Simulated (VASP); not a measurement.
# GaPH2: single point with PBE+D3(BJ)

The system is GaPH2, a slab with vacuum.

```
Ga P H
1.0
     4.03300    0.00000    0.00000
    -2.01650    3.49268    0.00000
     0.00000    0.00000   32.00000
Ga P H
1 1 2
Direct
  0.33333 0.66667 0.51208
  0.66667 0.33333 0.48826
  0.33333 0.66667 0.55946
  0.66667 0.33333 0.44499
```

```
Program                : VASP 6.6.1
Task                   : single point
Functional             : PBE
Dispersion             : D3(BJ)
Potentials or basis    : VASP PAW PBE potentials, release 64 (Ga_d, P, H)
Cutoff                 : 400 eV
k mesh                 : 9 × 9 × 1
Occupations            : gaussian, width 0.02 eV
Spin                   : no spin polarisation
Dipole correction      : yes
Further INCAR settings : ALGO = Normal; EDIFF = 1e-06; NBANDS = 18; NELMDL = -8
```

```yaml
Largest_force: 0.979 eV/Å
Band_gap_on_the_k_mesh: 2.01 eV
Dispersion_energy_per_atom: -0.082 eV
```

Forces on the atoms (eV/Å):
```
Ga   0.000  0.000 -0.789
P    0.000  0.000  0.979
H    0.000  0.000  0.619
H    0.000  0.000 -0.809
```

Levels at points of the mesh, in eV from the valence-band top:
```tsv
k point	band 8	band 9	band 10	band 11	band 12	band 13
(0.00, 0.00, 0.00)	-1.84	0.00	0.00	2.01	4.18	5.00
```

Wall time 2.7 min on 1 thread of Intel Xeon 8481C, on a shared host, peak memory 0.44 GiB.
